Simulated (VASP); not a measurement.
Write the native input for VASP 6.6.1 that does the following.

```
Task                   : single point
Functional             : r2SCAN
Potentials or basis    : VASP PAW PBE potentials, release 64 (Mg, Si)
Cutoff                 : 520 eV
k mesh                 : 9 × 9 × 7
Occupations            : fermi-dirac, width 0.1 eV
Spin                   : no spin polarisation
Dipole correction      : no
Further INCAR settings : ALGO = Normal; EDIFF = 1e-06; NBANDS = 10
```

Crystal: MgSi.

```
Mg Si
1.0
     2.90839    0.00000    0.00000
     0.00000    2.90839    0.00000
     0.00000    0.00000    4.10343
Mg Si
1 1
Direct
  0.03438 0.00000 0.00000
  0.50000 0.50000 0.50000
```

The input as run:

POSCAR

```
MgSi
1.0
    2.9083940000      0.0000000000      0.0000000000
    0.0000000000      2.9083940000      0.0000000000
    0.0000000000      0.0000000000      4.1034270000
Mg Si
1 1
Direct
    0.0343832369      0.0000000000      0.0000000000
    0.5000000000      0.5000000000      0.5000000000
```

INCAR.step1

```
SYSTEM = MgSi
ALGO = Normal
EDIFF = 1E-4
ENCUT = 520
GGA = PE
ISMEAR = -1
LASPH = .True.
LCHARG = .False.
LREAL = .False.
LWAVE = .True.
NBANDS = 10
NELM = 80
PREC = Accurate
SIGMA = 0.1
```

INCAR.step2

```
SYSTEM = MgSi
ALGO = Normal
EDIFF = 1E-6
ENCUT = 520
ISIF = 2
ISMEAR = -1
ISTART = 1
LASPH = .True.
LCHARG = .False.
LMIXTAU = .True.
LREAL = .False.
LWAVE = .False.
METAGGA = R2SCAN
NBANDS = 10
NELM = 80
PREC = Accurate
SIGMA = 0.1
```

KPOINTS

```
k-points
0
Gamma
  9 9 7
  0 0 0
```

Potentials or basis: VASP PAW PBE potentials, release 64 (Mg, Si).

The run is started by

```console
$ cat potpaw_PBE.64/Mg/POTCAR potpaw_PBE.64/Si/POTCAR > POTCAR
$ cp INCAR.step1 INCAR
$ mpirun -np 1 vasp_std > vasp.out
$ cp INCAR.step2 INCAR
$ mpirun -np 1 vasp_std > vasp.out
```

It gave:

- Pressure: -1.3 GPa
- Largest force: 0.173 eV/Å
- Band gap on the k mesh: zero (band 3 reaches 11.32 eV, above the bottom of band 4 at 4.95 eV)

Caveat: the PAW data sets were made with another functional, which shifts forces and pressure a little.

Run time: 54 s on 1 thread of Intel(R) Xeon(R) Platinum 8488C (Sapphire Rapids) (shared host), peak memory 0.17 GiB.
